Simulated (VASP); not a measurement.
A run of VASP 6.6.1 is set up as follows.

File INCAR:

```
SYSTEM = C
PREC = Accurate ; ENCUT = 520
EDIFF = 1E-7 ; ISMEAR = 0
SIGMA = 0.05 ; LREAL = .FALSE.
LASPH = .TRUE. ; NELM = 100
ALGO = Normal ; ISIF = 2
LWAVE = .FALSE. ; LCHARG = .TRUE.
GGA = PS ; LELF = .TRUE.
LVHAR = .TRUE. ; NBANDS = 21
```

The input KPOINTS:

```
Automatic mesh
0
G
  12 12 3
  0 0 0
```

Contents of POSCAR:

```
C
1.0
    0.0000000000      2.4588631543      0.0000000000
   -2.1294220588      1.2294315772      0.0088643343
   -0.9909511319      2.2539578915     10.8839107624
C
6
Direct
    0.3888692843      0.9166505950      0.1666968199
    0.2777581732     -0.0833494050      0.8333634866
   -0.1666862713      0.4166505950      0.5000301532
    0.1666640491     -0.2500005950      0.5000031801
    0.7222196046      0.2499994050      0.1666698468
   -0.3888915065      0.2499994050      0.8333365134
```

Potentials or basis: VASP PAW PBE potentials, release 64 (C).

Run with:

```sh
$ cat potpaw_PBE.64/C/POTCAR > POTCAR
$ mpirun -np 1 vasp_std > vasp.out
```

Task: Predict the largest force.

Result: 0.009 eV/Å.

Task: Estimate the pressure.

Result: 0.6 GPa.

Forces on the atoms (eV/Å):
```
C   -0.001  0.002  0.004
C   -0.002 -0.001 -0.001
C   -0.001 -0.001  0.009
C    0.001  0.001 -0.009
C    0.002  0.001  0.001
C    0.001 -0.002 -0.004
```

Caveat: the cell differs from its parent crystal (the part above a cut slid along it); this functional lacks dispersion, which binds layers or chains, so the pressure and a relaxed spacing across them are unreliable; the PAW data sets were made with another functional, which shifts forces and pressure a little.

Run time: the PBEsol single point behind this (6 atoms in its input) took 2.4 min (wall time) on one MPI rank of AMD EPYC 9R45 (Zen 5). The host was shared, so the time is rough.
